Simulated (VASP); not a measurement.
# BAs in VASP: single point with PBE

Aim: the single point of BAs with PBE.

Everything below comes from runs of VASP 6.6.1. Logs are shortened: lines on timing, memory, paths and dates and some standing lists are left out, and cuts for length are marked.

## 1. The cell of the first run

The cell holds a slab with vacuum, 2 atoms: a = 3.345 Å, b = 3.345 Å, c = 21.320 Å, α = 90.00°, β = 90.00°, γ = 120.00°.

## 2. Single point, PBE

File INCAR:

```
SYSTEM = BAs
PREC = Accurate ; ENCUT = 420
EDIFF = 1E-6 ; ISMEAR = 0
SIGMA = 0.04 ; LREAL = .FALSE.
LASPH = .TRUE. ; NELM = 120
ALGO = Normal ; ISIF = 2
LWAVE = .FALSE. ; LCHARG = .FALSE.
LDIPOL = .TRUE. ; IDIPOL = 3
DIPOL = 0.5 0.5 0.647 ; GGA = PE
NBANDS = 11 ; GGA_COMPAT = .FALSE.
NELMDL = -8
```

File KPOINTS:

```
regular mesh
0
G
  12 12 1
  0 0 0
```

File POSCAR:

```
BAs
1.0
    3.3449295394      0.0000000000      0.0000000000
   -1.6724647697      2.8967939550      0.0000000000
    0.0000000000      0.0000000000     21.3200000000
B As
1 1
Direct
    0.3333333333      0.6666666667      0.6485719938
    0.0000000000      0.0000000000      0.6454860882
```

Potentials or basis: VASP PAW PBE potentials, release 64 (B, As).

On the command line:

```
cat potpaw_PBE.64/B/POTCAR potpaw_PBE.64/As/POTCAR > POTCAR
mpirun -np 1 vasp_std > vasp.out
```

OUTCAR:

```text
SYSTEM = BAs
   PREC = Accurate
   ENCUT = 420
   EDIFF = 1E-6
   ISMEAR = 0
   LREAL = .FALSE.
   LASPH = .TRUE.
   NELM = 120
   ISIF = 2
   GGA = PE
   NELMDL = -8

 ion  position               nearest neighbor table
   1  0.333  0.667  0.649-   2 1.93   2 1.93   2 1.93
   2  0.000  0.000  0.645-   1 1.93   1 1.93   1 1.93

  LATTYP: Found a hexagonal cell.
 ALAT       =     3.3449295394
 C/A-ratio  =     6.3738263389

  Lattice vectors:

 A1 = (   3.3449295394,   0.0000000000,   0.0000000000)
 A2 = (  -1.6724647697,   2.8967939550,   0.0000000000)
 A3 = (   0.0000000000,   0.0000000000,  21.3200000000)

Analysis of symmetry for initial positions (statically):
=====================================================================
 Subroutine PRICEL returns:
 Original cell was already a primitive cell.

 Routine SETGRP: Setting up the symmetry group for a
 hexagonal supercell.

 Subroutine GETGRP returns: Found  6 space group operations
 (whereof  6 operations were pure point group operations)
 out of a pool of 24 trial point group operations.

The static configuration has the point symmetry C_3v.

Analysis of symmetry for dynamics (positions and initial velocities):
=====================================================================
 Subroutine PRICEL returns:
 Original cell was already a primitive cell.

 Routine SETGRP: Setting up the symmetry group for a
 hexagonal supercell.

 Subroutine GETGRP returns: Found  6 space group operations
 (whereof  6 operations were pure point group operations)
 out of a pool of 24 trial point group operations.

The dynamic configuration has the point symmetry C_3v.

 Subroutine INISYM returns: Found  6 space group operations
 (whereof  6 operations are pure point group operations),
 and found     1 'primitive' translations

----------------------------------------------------------------------------------------

                                     Primitive cell

  volume of cell :     206.5817

  direct lattice vectors                    reciprocal lattice vectors
     3.344929539  0.000000000  0.000000000     0.298959960  0.172604613  0.000000000
    -1.672464770  2.896793955  0.000000000     0.000000000  0.345209226  0.000000000
     0.000000000  0.000000000 21.320000000     0.000000000  0.000000000  0.046904315

  length of vectors
     3.344929539  3.344929539 21.320000000     0.345209226  0.345209226  0.046904315

  position of ions in fractional coordinates (direct lattice)
     0.333333333  0.666666667  0.648571994
     0.000000000  0.000000000  0.645486088

  ion indices of the primitive-cell ions
   primitive index   ion index
                 1           1
                 2           2

----------------------------------------------------------------------------------------

 KPOINTS: regular mesh

Automatic generation of k-mesh.
 Grid dimensions read from file:
 generate k-points for:   12   12    1

 Generating k-lattice:

  Cartesian coordinates                     Fractional coordinates (reciprocal lattice)
     0.024913330  0.014383718  0.000000000     0.083333333  0.000000000  0.000000000
     0.000000000  0.028767436  0.000000000     0.000000000  0.083333333  0.000000000
     0.000000000  0.000000000  0.046904315     0.000000000  0.000000000  1.000000000

  Length of vectors
     0.028767436  0.028767436  0.046904315

  Shift w.r.t. Gamma in fractional coordinates (k-lattice)
     0.000000000  0.000000000  0.000000000

 Subroutine IBZKPT returns following result:
 ===========================================

 Found     19 irreducible k-points:

 Following reciprocal coordinates:
            Coordinates               Weight
  0.000000  0.000000  0.000000      1.000000
  0.083333  0.000000  0.000000      6.000000
  0.166667  0.000000  0.000000      6.000000
  0.250000  0.000000  0.000000      6.000000
  0.333333  0.000000  0.000000      6.000000
  0.416667  0.000000  0.000000      6.000000
[... 11 lines left out ...]
  0.333333  0.250000  0.000000     12.000000
  0.333333  0.333333  0.000000      2.000000
   k-points           NKPTS =     19   k-points in BZ     NKDIM =     19   number of bands    NBANDS=     11
   number of dos      NEDOS =    301   number of ions     NIONS =      2
   total plane-waves  NPLWV =  82944
   dimension x,y,z NGX =    24 NGY =   24 NGZ =  144
   dimension x,y,z NGXF=    48 NGYF=   48 NGZF=  288
   ions per type =               1   1
   NGX,Y,Z   is equivalent  to a cutoff of  11.93, 11.93, 11.23 a.u.
   NGXF,Y,Z  is equivalent  to a cutoff of  23.86, 23.86, 22.46 a.u.
 SYSTEM =  BAs
   PREC   = accura    normal or accurate (medium, high low for compatibility)
   ISTART =      0    job   : 0-new  1-cont  2-samecut
   ICHARG =      2    charge: 1-file 2-atom 10-const
   ISPIN  =      1    spin polarized calculation?
   LNONCOLLINEAR =      F non collinear calculations
   LSORBIT =      F    spin-orbit coupling
   LASPH  =      T    aspherical Exc in radial PAW
   ENCUT  =  420.0 eV  30.87 Ry    5.56 a.u.   5.59  5.59 35.63*2*pi/ulx,y,z
   NELM   =    120;   NELMIN=  2; NELMDL= -8     # of ELM steps
   EDIFF  = 0.1E-05   stopping-criterion for ELM
   LREAL  =      F    real-space projection
   EDIFFG = 0.1E-04   stopping-criterion for IOM
   NSW    =      0    number of steps for IOM
   IBRION =     -1    ionic relax: 0-MD 1-quasi-New 2-CG
   NFREE  =      0    steps in history (QN), initial steepest desc. (CG)
   ISIF   =      2    stress and relaxation
   ISYM   =      2    0-nonsym 1-usesym 2-fastsym
   POTIM  = 0.5000    time-step for ionic-motion
   TEBEG  =    0.0;   TEEND  =   0.0 temperature during run
   PSTRESS=    0.0 pullay stress
   NELECT =       8.0000    total number of electrons
   NUPDOWN=      -1.0000    fix difference up-down
   EMIN   =  10.00;   EMAX   =-10.00  energy-range for DOS
   EFERMI =   0.00;   METHOD = LEGACY
   ISMEAR =     0;   SIGMA  =   0.04  broadening in eV -4-tet -1-fermi 0-gaus
   EFERMI_NEDOS =   21; number of points for ismear=-14 and -15
   IALGO  =     38    algorithm
   IMIX   =      4    mixing-type and parameters
     AMIX     =   0.40;   BMIX     =  1.00
     AMIX_MAG =   1.60;   BMIX_MAG =  1.00
  volume/ion in A,a.u.               =     103.29       697.04
  Fermi-wavevector in a.u.,A,eV,Ry     =   0.553870  1.046662  4.173881  0.306772
  Thomas-Fermi vector in A             =   1.586930
   LORBIT       =      0    0 simple, 1 ext, 2 COOP (PROOUT), +10 PAW based schemes
   GGA     = PE    functional components
   LHFCALC =     F    Hartree Fock is set to
   AEXX    =    0.0000 exact exchange contribution
   IVDW    =     0    specifies the selected vdW correction
   LEPSILON=     F    determine dielectric tensor
   LRPA    =     F    only Hartree local field effects (RPA)
 non-spin polarized calculation
 Gauss-broadening in eV      SIGMA  =   0.04
  energy-cutoff  :      420.00
  volume of cell :      206.58
 maximum number of plane-waves:      4087
 NGX is ok and might be reduce to    24
   NGX = 11   NGY = 11   NGZ = 71

 dipolmoment           0.000000      0.000000     -0.000000 electrons x Angstroem

 number of electron       8.0000001 magnetization

 dipolmoment           0.000000      0.000000      0.003144 electrons x Angstroem

 Free energy of the ion-electron system (eV)
  ---------------------------------------------------
  ext. energy  EPLUGINS =         0.00000000
  ---------------------------------------------------
  free energy    TOTEN  =       -10.62188330 eV

  energy without entropy =      -10.62188330  energy(sigma->0) =      -10.62188330

 E-fermi :  -3.2286     XC(G=0):  -2.0517

 val. band max:       -3.4552915317   @ k =   0.3333   0.3333   0.0000
 cond. band min:      -2.7234787931   @ k =   0.3333   0.3333   0.0000
 fundamental gap:      0.7318127386
 Fermi energy:        -3.2285875530

 k-point     1 :       0.0000    0.0000    0.0000
  band No.  band energies     occupation
      1     -17.4427      2.00000
      2      -7.5185      2.00000
      3      -4.9339      2.00000
      4      -4.9339      2.00000
      5       0.1011      0.00000
      6       0.7530      0.00000
      7       1.1555      0.00000
      8       1.4704      0.00000
      9       1.4903      0.00000
     10       1.4903      0.00000
     11       2.3410      0.00000

 k-point     2 :       0.0833    0.0000    0.0000
  band No.  band energies     occupation
      1     -17.3436      2.00000
      2      -7.4066      2.00000
      3      -5.5692      2.00000
      4      -5.1532      2.00000
      5       0.2200      0.00000
      6       0.7884      0.00000
      7       1.2758      0.00000
      8       1.5901      0.00000
      9       1.8668      0.00000
     10       1.9244      0.00000
     11       2.4592      0.00000

 k-point     3 :       0.1667    0.0000    0.0000
  band No.  band energies     occupation
      1     -17.0496      2.00000
      2      -7.0749      2.00000
      3      -6.9655      2.00000
      4      -5.6600      2.00000
      5       0.3769      0.00000
      6       0.6088      0.00000
      7       1.6302      0.00000
      8       1.9608      0.00000
      9       2.6589      0.00000
     10       2.9261      0.00000
     11       3.0692      0.00000
[... 197 lines left out ...]
 k-point    18 :       0.3333    0.2500    0.0000
  band No.  band energies     occupation
      1     -14.6114      2.00000
      2     -11.3667      2.00000
      3      -9.1870      2.00000
      4      -3.9703      2.00000
      5      -2.2344      0.00000
      6       2.6885      0.00000
      7       3.2302      0.00000
      8       4.3722      0.00000
      9       5.2439      0.00000
     10       5.8510      0.00000
     11       6.0640      0.00000

 k-point    19 :       0.3333    0.3333    0.0000
  band No.  band energies     occupation
      1     -14.4184      2.00000
      2     -11.4208      2.00000
      3      -9.5774      2.00000
      4      -3.4553      2.00000
      5      -2.7235      0.00000
      6       2.9201      0.00000
      7       3.3622      0.00000
      8       5.1230      0.00000
      9       5.8271      0.00000
     10       6.1813      0.00000
     11       6.7216      0.00000

------------------------ aborting loop because EDIFF is reached ----------------------------------------

 vacuum level on the upper side and lower side of the slab       (xc-potential included)        -0.110        -0.165

  FORCE on cell =-STRESS in cart. coord.  units (eV):
  Direction    XX          YY          ZZ          XY          YZ          ZX
  --------------------------------------------------------------------------------------
  -------------------------------------------------------------------------------------
  Total        1.4002657      1.4002657     -0.0103558      0.0000000      0.0000000     -0.0000000
  in kB       10.8599856     10.8599856     -0.0803158      0.0000000      0.0000000     -0.0000000
  external PRESSURE =       7.2132185 kB  Pullay stress =       0.0000000 kB

 VOLUME and BASIS-vectors are now :
 -----------------------------------------------------------------------------
  energy-cutoff  :      420.00
  volume of cell :      206.58
      direct lattice vectors                 reciprocal lattice vectors
     3.344929539  0.000000000  0.000000000     0.298959960  0.172604613  0.000000000
    -1.672464770  2.896793955  0.000000000     0.000000000  0.345209226  0.000000000
     0.000000000  0.000000000 21.320000000     0.000000000  0.000000000  0.046904315

 POSITION                                       TOTAL-FORCE (eV/Angst)
 -----------------------------------------------------------------------------------
     -0.00000      1.93120     13.82755         0.000000      0.000000     -0.067263
      0.00000      0.00000     13.76176        -0.000000     -0.000000      0.067263
 -----------------------------------------------------------------------------------
    total drift:                               -0.000000      0.000000     -0.000007

  FREE ENERGIE OF THE ION-ELECTRON SYSTEM (eV)
  ---------------------------------------------------
  free  energy   TOTEN  =       -10.6218833014 eV

  energy  without entropy=      -10.6218833014  energy(sigma->0) =      -10.62188330

 vacuum level on the upper side and lower side of the slab         1.295         1.237
```

It took 38 s on 1 thread of AMD EPYC 9R45 (Zen 5), shared host; peak memory 0.24 GiB.

What came out:

| Item | Value |
| --- | --- |
| Free energy | -10.6219 eV |
| Largest force | 0.067 eV/Å |
| Band gap on the k mesh | 0.73 eV |

Forces in eV/Å, atoms in the order of the input:
```
B    0.000  0.000 -0.067
As   0.000  0.000  0.067
```
